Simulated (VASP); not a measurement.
Cu, 21 atoms in the cell. The cell holds a slab with vacuum, 21 atoms: a = 3.615 Å, b = 4.427 Å, c = 30.167 Å, α = 90.00°, β = 90.00°, γ = 65.91°. 

```yaml
Program: VASP 6.6.1
Task: single point
Functional: PBEsol
Potentials_or_basis: VASP PAW PBE potentials, release 64 (Cu)
Cutoff: 520 eV
k_mesh: 12 × 10 × 1
Occupations: gaussian, width 0.1 eV
Spin: no spin polarisation
Dipole_correction: no
Further_INCAR_settings: LREAL = Auto; ALGO = Normal; EDIFF = 1e-07; NBANDS = 132; ISYM = 0
```

Potentials or basis: VASP PAW PBE potentials, release 64 (Cu).

Launch:

```bash
$ cat potpaw_PBE.64/Cu/POTCAR > POTCAR
$ mpirun -np 1 vasp_std > vasp.out
```

Hardware: 1 × NVIDIA H100 80GB with 1 thread of Intel Xeon 8481C (shared host).

Question: How long does it take, and how much memory?

Answer: Wall time 10 min on 1 × NVIDIA H100 80GB with 1 thread of Intel Xeon 8481C (shared host), peak memory 2.8 GiB. Counts: scf iterations 36, k points 62.
